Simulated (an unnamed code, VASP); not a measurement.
# One calculation of ZnSe3, two programs

```
Zn Se
1.0
     0.00000    3.96024    3.96024
     3.96024    0.00000    3.96024
     3.96024    3.96024    0.00000
Zn Se
1 3
Direct
  0.50000 0.50000 0.50000
  0.00000 0.00000 0.00000
  0.25000 0.25000 0.25000
  0.75000 0.75000 0.75000
```

Change from the starting cell: species swapped into the Mg3Al type (Fm-3m, No. 225).

Alike in both runs: task relaxation of cell and atoms; functional PBE; k mesh 4 × 4 × 4; occupations gaussian, width 0.1 eV; no spin polarisation.

|  | VASP | unnamed code |
| --- | --- | --- |
| version | VASP 6.6.1 | unnamed code |
| potentials or method | VASP PAW PBE potentials, release 64 (Zn, Se), cutoff 500 eV | scalar-relativistic, plane waves, PAW |
| valence electrons in the cell | 30 | 60 |

VASP gave:

```
gap on the k mesh at the Fermi level, each at its own relaxed structure (eV) : none
relaxed volume (Å³/atom)                                                     : 19.60
relaxed cell length with the largest relative difference (Å)                 : 4.804
```

Problem. Estimate the unnamed code's values.

Solution. gap on the k mesh at the Fermi level, each at its own relaxed structure (eV): none; relaxed volume (Å³/atom): 19.63; relaxed cell length with the largest relative difference (Å): 4.807.

A gap of «none» marks a metal or a gap that the smearing closes. VASP's potentials hold 30 valence electrons a cell and the unnamed code's 60, so a difference there can come from the potentials and not from the codes.

Noted on VASP's run: the volume moved by over 15 %.

How long it took:

|  | VASP | unnamed code |
| --- | --- | --- |
| wall time | not given | 12 s |
| run on | 1 core | 1 thread |
| processor | Intel Xeon 8259CL | Intel Xeon Platinum 8488C (Sapphire Rapids) |
| launch command | `mpirun -np 1 vasp_std > vasp.out` | `dft run input.yaml --threads 1 --pin off --max-ram 2560MiB --backend cpu --events-out ev --progress --plain --runs-dir out` |

Each run was timed once on a shared host, so it is rough. The unnamed code's time covers its whole relaxation, of 6 steps. The unnamed code was a development build.
